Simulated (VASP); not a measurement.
# Si3Sb2Te (P-3m1) in VASP: relaxation of cell and atoms with PBE

Aim: the relaxation of cell and atoms of Si3Sb2Te with PBE.

Program: VASP 6.6.1. These are calculated values, not measurements. Logs are shortened: lines on timing, memory, paths and dates and some standing lists are left out, and cuts for length are marked.

**1. The cell of the first run**

The structure is trigonal, space group P-3m1 (No. 164). Conventional cell: a = 4.000 Å, b = 4.000 Å, c = 9.650 Å, α = 90.00°, β = 90.00°, γ = 120.00°. Within 3.7 Å of Si (site symmetry 3m) lie 3 Te at 2.78 Å and 3 Sb at 2.89 Å. Within 3.7 Å of Si (site symmetry -3m) lie 6 Sb at 2.78 Å. Within 3.7 Å of Sb (site symmetry 3m) lie 6 Si at 2.78 to 2.89 Å. Within 3.7 Å of Te (site symmetry -3m) lie 6 Si at 2.78 Å.

**2. Relaxation of cell and atoms, PBE**

The input, INCAR:

```
PREC = Accurate ; ENCUT = 500
EDIFF = 1E-7 ; ISMEAR = 0
SIGMA = 0.2 ; LREAL = F
LASPH = T ; NELM = 120
ALGO = Normal ; ISIF = 3
LWAVE = F ; LCHARG = F
GGA = PE ; IBRION = 2
NSW = 36 ; EDIFFG = -0.08
GGA_COMPAT = F ; NELMIN = 4
```

The input, KPOINTS:

```
Automatic mesh
0
Gamma
  5 5 2
```

The input, POSCAR:

```
Si3Sb2Te
1.0
    4.0000000000      0.0000000000      0.0000000000
   -2.0000000000      3.4641016200      0.0000000000
    0.0000000000      0.0000000000      9.6500000000
Si Sb Te
3 2 1
Direct
    0.3333333300      0.6666666700      0.1600000000
    0.6666666700      0.3333333300      0.8400000000
    0.0000000000      0.0000000000      0.5000000000
    0.3333333300      0.6666666700      0.6600000000
    0.6666666700      0.3333333300      0.3400000000
    0.0000000000      0.0000000000      0.0000000000
```

Potentials or basis: VASP PAW PBE potentials, release 64 (Si, Sb, Te).

The run is started by

```
> cat potpaw_PBE.64/Si/POTCAR potpaw_PBE.64/Sb/POTCAR potpaw_PBE.64/Te/POTCAR > POTCAR
> mpirun -np 1 vasp_std > vasp.out
```

OUTCAR:

```text
PREC = Accurate
   ENCUT = 500
   EDIFF = 1E-7
   ISMEAR = 0
   LREAL = F
   LASPH = T
   NELM = 120
   ISIF = 3
   GGA = PE
   IBRION = 2
   NSW = 36
   EDIFFG = -0.08
   NELMIN = 4

 ion  position               nearest neighbor table
   1  0.333  0.667  0.160-   6 2.78   6 2.78   6 2.78   5 2.89   5 2.89   5 2.89
   2  0.667  0.333  0.840-   6 2.78   6 2.78   6 2.78   4 2.89   4 2.89   4 2.89
   3  0.000  0.000  0.500-   4 2.78   5 2.78   5 2.78   4 2.78   5 2.78   4 2.78
   4  0.333  0.667  0.660-   3 2.78   3 2.78   3 2.78   2 2.89   2 2.89   2 2.89
   5  0.667  0.333  0.340-   3 2.78   3 2.78   3 2.78   1 2.89   1 2.89   1 2.89
   6  0.000  0.000  0.000-   1 2.78   2 2.78   2 2.78   1 2.78   2 2.78   1 2.78

  LATTYP: Found a hexagonal cell.
 ALAT       =     4.0000000000
 C/A-ratio  =     2.4125000000

  Lattice vectors:

 A1 = (   4.0000000000,   0.0000000000,   0.0000000000)
 A2 = (  -2.0000000000,   3.4641016200,   0.0000000000)
 A3 = (   0.0000000000,   0.0000000000,   9.6500000000)

Analysis of symmetry for initial positions (statically):
=====================================================================
 Subroutine PRICEL returns:
 Original cell was already a primitive cell.

 Routine SETGRP: Setting up the symmetry group for a
 hexagonal supercell.

 Subroutine GETGRP returns: Found 12 space group operations
 (whereof 12 operations were pure point group operations)
 out of a pool of 24 trial point group operations.

The static configuration has the point symmetry D_3d.

Analysis of symmetry for dynamics (positions and initial velocities):
=====================================================================
 Subroutine PRICEL returns:
 Original cell was already a primitive cell.

 Routine SETGRP: Setting up the symmetry group for a
 hexagonal supercell.

 Subroutine GETGRP returns: Found 12 space group operations
 (whereof 12 operations were pure point group operations)
 out of a pool of 24 trial point group operations.

The dynamic configuration has the point symmetry D_3d.

 Subroutine INISYM returns: Found 12 space group operations
 (whereof 12 operations are pure point group operations),
 and found     1 'primitive' translations

----------------------------------------------------------------------------------------

                                     Primitive cell

  volume of cell :     133.7143

  direct lattice vectors                    reciprocal lattice vectors
     4.000000000  0.000000000  0.000000000     0.250000000  0.144337567  0.000000000
    -2.000000000  3.464101620  0.000000000     0.000000000  0.288675134  0.000000000
     0.000000000  0.000000000  9.650000000     0.000000000  0.000000000  0.103626943

  length of vectors
     4.000000000  4.000000004  9.650000000     0.288675134  0.288675134  0.103626943

  position of ions in fractional coordinates (direct lattice)
     0.333333330  0.666666670  0.160000000
     0.666666670  0.333333330  0.840000000
     0.000000000  0.000000000  0.500000000
     0.333333330  0.666666670  0.660000000
     0.666666670  0.333333330  0.340000000
     0.000000000  0.000000000  0.000000000

  ion indices of the primitive-cell ions
   primitive index   ion index
                 1           1
                 2           2
                 3           3
                 4           4
                 5           5
                 6           6

----------------------------------------------------------------------------------------

 KPOINTS: Automatic mesh

Automatic generation of k-mesh.
 Grid dimensions read from file:
 generate k-points for:    5    5    2

 Generating k-lattice:

  Cartesian coordinates                     Fractional coordinates (reciprocal lattice)
     0.050000000  0.028867513  0.000000000     0.200000000  0.000000000  0.000000000
     0.000000000  0.057735027  0.000000000     0.000000000  0.200000000  0.000000000
     0.000000000  0.000000000  0.051813472     0.000000000  0.000000000  0.500000000

  Length of vectors
     0.057735027  0.057735027  0.051813472

  Shift w.r.t. Gamma in fractional coordinates (k-lattice)
     0.000000000  0.000000000  0.000000000

 Subroutine IBZKPT returns following result:
 ===========================================

 Found     10 irreducible k-points:

 Following reciprocal coordinates:
            Coordinates               Weight
  0.000000  0.000000  0.000000      1.000000
  0.200000  0.000000  0.000000      6.000000
  0.400000  0.000000  0.000000      6.000000
  0.200000  0.200000  0.000000      6.000000
  0.400000  0.200000  0.000000      6.000000
  0.000000  0.000000  0.500000      1.000000
  0.200000  0.000000  0.500000      6.000000
  0.400000  0.000000  0.500000      6.000000
  0.200000  0.200000  0.500000      6.000000
  0.400000  0.200000  0.500000      6.000000
   k-points           NKPTS =     10   k-points in BZ     NKDIM =     10   number of bands    NBANDS=     18
   number of dos      NEDOS =    301   number of ions     NIONS =      6
   total plane-waves  NPLWV =  63000
   dimension x,y,z NGX =    30 NGY =   30 NGZ =   70
   dimension x,y,z NGXF=    60 NGYF=   60 NGZF=  140
   ions per type =               3   2   1
   NGX,Y,Z   is equivalent  to a cutoff of  12.47, 12.47, 12.06 a.u.
   NGXF,Y,Z  is equivalent  to a cutoff of  24.94, 24.94, 24.12 a.u.
 SYSTEM =  unknown system
   PREC   = accura    normal or accurate (medium, high low for compatibility)
   ISTART =      0    job   : 0-new  1-cont  2-samecut
   ICHARG =      2    charge: 1-file 2-atom 10-const
   ISPIN  =      1    spin polarized calculation?
   LNONCOLLINEAR =      F non collinear calculations
   LSORBIT =      F    spin-orbit coupling
   LASPH  =      T    aspherical Exc in radial PAW
   ENCUT  =  500.0 eV  36.75 Ry    6.06 a.u.   7.29  7.29 17.59*2*pi/ulx,y,z
   NELM   =    120;   NELMIN=  4; NELMDL= -5     # of ELM steps
   EDIFF  = 0.1E-06   stopping-criterion for ELM
   LREAL  =      F    real-space projection
   EDIFFG = -.8E-01   stopping-criterion for IOM
   NSW    =     36    number of steps for IOM
   IBRION =      2    ionic relax: 0-MD 1-quasi-New 2-CG
   NFREE  =      1    steps in history (QN), initial steepest desc. (CG)
   ISIF   =      3    stress and relaxation
   ISYM   =      2    0-nonsym 1-usesym 2-fastsym
   POTIM  = 0.5000    time-step for ionic-motion
   TEBEG  =    0.0;   TEEND  =   0.0 temperature during run
   PSTRESS=    0.0 pullay stress
   NELECT =      28.0000    total number of electrons
   NUPDOWN=      -1.0000    fix difference up-down
   EMIN   =  10.00;   EMAX   =-10.00  energy-range for DOS
   EFERMI =   0.00;   METHOD = LEGACY
   ISMEAR =     0;   SIGMA  =   0.20  broadening in eV -4-tet -1-fermi 0-gaus
   EFERMI_NEDOS =   21; number of points for ismear=-14 and -15
   IALGO  =     38    algorithm
   IMIX   =      4    mixing-type and parameters
     AMIX     =   0.40;   BMIX     =  1.00
     AMIX_MAG =   1.60;   BMIX_MAG =  1.00
  volume/ion in A,a.u.               =      22.29       150.39
  Fermi-wavevector in a.u.,A,eV,Ry     =   0.972154  1.837104 12.858628  0.945083
  Thomas-Fermi vector in A             =   2.102429
   LORBIT       =      0    0 simple, 1 ext, 2 COOP (PROOUT), +10 PAW based schemes
   GGA     = PE    functional components
   LHFCALC =     F    Hartree Fock is set to
   AEXX    =    0.0000 exact exchange contribution
   IVDW    =     0    specifies the selected vdW correction
   LEPSILON=     F    determine dielectric tensor
   LRPA    =     F    only Hartree local field effects (RPA)
 conjugate gradient relaxation of ions
 non-spin polarized calculation
 Gauss-broadening in eV      SIGMA  =   0.20
  energy-cutoff  :      500.00
  volume of cell :      133.71
 maximum number of plane-waves:      3432
 NGX is ok and might be reduce to    30

--------------------------------------- Ionic step        1  -------------------------------------------

 number of electron      27.9999998 magnetization

 Free energy of the ion-electron system (eV)
  ---------------------------------------------------
  ext. energy  EPLUGINS =         0.00000000
  ---------------------------------------------------
  free energy    TOTEN  =       -25.85130194 eV

  energy without entropy =      -25.80337349  energy(sigma->0) =      -25.82733772

------------------------ aborting loop because EDIFF is reached ----------------------------------------

  FORCE on cell =-STRESS in cart. coord.  units (eV):
  Direction    XX          YY          ZZ          XY          YZ          ZX
  --------------------------------------------------------------------------------------
  -------------------------------------------------------------------------------------
  Total        1.9865903      1.9865903      2.1655833     -0.0000000      0.0000000      0.0000000
  in kB       23.8035081     23.8035082     25.9482183     -0.0000000      0.0000000      0.0000000
  external PRESSURE =      24.5184115 kB  Pullay stress =       0.0000000 kB
[... 65 lines left out ...]
  energy  without entropy=      -25.9816377269  energy(sigma->0) =      -26.00270032

--------------------------------------- Ionic step        3  -------------------------------------------

 number of electron      28.0000002 magnetization

 E-fermi :   7.2228     XC(G=0):  -9.9208

 val. band max:        7.1338201100   @ k =   0.4000   0.2000   0.0000
 cond. band min:       7.3991608134   @ k =   0.2000   0.0000   0.0000
 fundamental gap:      0.2653407033
 Fermi energy:         7.2228269199

 k-point     1 :       0.0000    0.0000    0.0000
  band No.  band energies     occupation
      1      -5.9506      2.00000
      2      -4.2980      2.00000
      3      -3.6046      2.00000
      4       0.3131      2.00000
      5       0.4649      2.00000
      6       5.1681      2.00000
[... 10 lines left out ...]
     17       8.5619      0.00000
     18       8.5619      0.00000
[... 264 lines left out ...]
  energy  without entropy=      -26.1048297966  energy(sigma->0) =      -26.11842431

--------------------------------------- Ionic step        5  -------------------------------------------

 number of electron      27.9999999 magnetization

 Free energy of the ion-electron system (eV)
  ---------------------------------------------------
  ext. energy  EPLUGINS =         0.00000000
  ---------------------------------------------------
  free energy    TOTEN  =       -26.13945472 eV

  energy without entropy =      -26.11526901  energy(sigma->0) =      -26.12736187

 E-fermi :   7.6229     XC(G=0): -10.0559

 val. band max:        7.6216567591   @ k =   0.4000   0.2000   0.0000
 cond. band min:       7.8340744511   @ k =   0.2000   0.0000   0.0000
 fundamental gap:      0.2124176921
 Fermi energy:         7.6229296401

 k-point     1 :       0.0000    0.0000    0.0000
  band No.  band energies     occupation
      1      -5.6105      2.00000
      2      -4.0505      2.00000
      3      -3.6630      2.00000
      4       0.4417      2.00000
      5       0.9169      2.00000
      6       5.8846      2.00000
[... 10 lines left out ...]
     17       8.7423      0.00000
     18       9.1232      0.00000
[... 220 lines left out ...]
  FREE ENERGIE OF THE ION-ELECTRON SYSTEM (eV)
  ---------------------------------------------------
  free  energy   TOTEN  =       -26.1394547225 eV

  energy  without entropy=      -26.1152690087  energy(sigma->0) =      -26.12736187

 reached required accuracy - stopping structural energy minimisation
```

It took 1.9 min on 1 thread of Intel Xeon 8481C, shared host; peak memory 0.26 GiB.

What came out:

- Free energy: -26.1395 eV
- Relaxed volume: 22.96 Å³/atom
- Relaxed cell: a = 4.030 Å, b = 4.030 Å, c = 9.792 Å, α = 90.00°, β = 90.00°, γ = 120.00°
- Space group after relaxing (to 0.1 Å): P-3m1 (No. 164)
- Energy gained by relaxing: 48.0 meV/atom
- Ionic steps: 5
- Pressure after relaxing: 0.0 GPa
- Largest force after relaxing: 0.070 eV/Å
- Band gap on the k mesh: zero (bands 14 and 15 overlap by 1.76 eV)

Forces in eV/Å, atoms in the order of the input:
```
Si   0.000  0.000  0.041
Si   0.000  0.000 -0.041
Si   0.000  0.000  0.000
Sb   0.000  0.000 -0.070
Sb   0.000  0.000  0.070
Te   0.000  0.000  0.000
```

The path:
| step | energy change (eV) | largest force (eV/Å) | pressure (GPa) | volume (Å³) |
| --- | --- | --- | --- | --- |
| 1 | 0.0000 | 1.2087 | 2.45 | 133.71 |
| 2 | -0.1725 | 0.7582 | -1.32 | 140.42 |
| 3 | -0.1814 | 0.6474 | -2.17 | 142.34 |
| 4 | -0.2807 | 0.2170 | -0.60 | 138.88 |
| 5 | -0.2882 | 0.0696 | 0.04 | 137.73 |

Final structure:
```cif
data_structure
_symmetry_space_group_name_H-M 'P 1'
_symmetry_Int_Tables_number 1
_cell_length_a 4.0301
_cell_length_b 4.0301
_cell_length_c 9.7922
_cell_angle_alpha 90.000
_cell_angle_beta 90.000
_cell_angle_gamma 120.000
_cell_volume 137.73
loop_
_atom_site_label
_atom_site_type_symbol
_atom_site_fract_x
_atom_site_fract_y
_atom_site_fract_z
_atom_site_occupancy
Si1 Si 0.33333 0.66667 0.17612 1
Si2 Si 0.66667 0.33333 0.82388 1
Si3 Si 0.00000 0.00000 0.50000 1
Sb1 Sb 0.33333 0.66667 0.66908 1
Sb2 Sb 0.66667 0.33333 0.33092 1
Te1 Te 0.00000 0.00000 0.00000 1
```

Levels at points of the mesh, in eV from the Fermi level:
```csv
k point,band 12,band 13,band 14,band 15,band 16,band 17
"(0.00, 0.00, 0.00)",-0.69,-0.69,1.02,1.07,1.07,1.12
"(0.00, 0.00, 0.50)",-0.45,0.37,0.37,0.41,0.46,1.56
```

Caveat: the k points lie up to 0.36 Å⁻¹ apart in the final cell, too coarse for converged energies and pressures of a metal; spin-orbit coupling is left out, which moves the levels of the heavy elements; the relaxation stopped at a loose force limit of 0.08 eV/Å, so its end isn't a converged minimum.

The gap in the log of VASP goes by the Fermi energy; the results here count the filled bands.